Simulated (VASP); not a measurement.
Input of a VASP 6.6.1 run:

Contents of INCAR:

```
SYSTEM = Ge2TeO
  ALGO = Normal
  EDIFF = 1E-7
  EDIFFG = -0.01
  ENCUT = 600
  GGA = PE
  GGA_COMPAT = .FALSE.
  IBRION = 2
  ISIF = 3
  ISMEAR = 0
  LASPH = .TRUE.
  LCHARG = .FALSE.
  LREAL = .FALSE.
  LWAVE = .FALSE.
  NELM = 120
  NELMIN = 4
  NSW = 100
  PREC = Accurate
  SIGMA = 0.1
```

Contents of KPOINTS:

```
k-points
0
G
  12 12 8
  0 0 0
```

File POSCAR:

```
Ge2TeO
1.0
    3.9363203600      0.0000000000      0.0000000000
    0.0000000000      3.9363203600      0.0000000000
    0.0000000000      0.0000000000      5.5752407900
Ge Te O
2 1 1
Direct
    0.0000000000      0.0000000000      0.5000000000
    0.5000000000      0.5000000000      0.0000000000
    0.5000000000      0.5000000000      0.5000000000
    0.0000000000      0.0000000000      0.0000000000
```

Potentials or basis: VASP PAW PBE potentials, release 64 (Ge_d, Te, O).

Launch:

```sh
$ cat potpaw_PBE.64/Ge_d/POTCAR potpaw_PBE.64/Te/POTCAR potpaw_PBE.64/O/POTCAR > POTCAR
$ mpirun -np 1 vasp_std > vasp.out
```

Question: Predict the space group after relaxing (to 0.1 Å).

Answer: P4/mmm (No. 123).

Question: Predict the relaxed volume.

Answer: 21.38 Å³/atom.

Question: Predict the band gap on the k mesh.

Answer: Zero (bands 20 and 21 overlap by 0.79 eV).

Question: Estimate the relaxed cell.

Answer: a = 3.931 Å, b = 3.931 Å, c = 5.533 Å, α = 90.00°, β = 90.00°, γ = 90.00°.

Final structure:
```yaml
crystal:
  lattice:
    - [3.93091, 0.00000, 0.00000]
    - [0.00000, 3.93091, 0.00000]
    - [0.00000, 0.00000, 5.53326]
  atoms:
    - { symbol: Ge, position: [0.00000, 0.00000, 0.50000] }
    - { symbol: Ge, position: [0.50000, 0.50000, 0.00000] }
    - { symbol: Te, position: [0.50000, 0.50000, 0.50000] }
    - { symbol: O, position: [0.00000, 0.00000, 0.00000] }
```

Caveat: spin-orbit coupling is left out, which moves the levels of the heavy elements.

Cost: the PBE cell relaxation behind this (4 atoms in its input) needed 9.1 min (wall time) on one MPI rank of AMD EPYC 9R45 (Zen 5). The host was shared with other jobs.
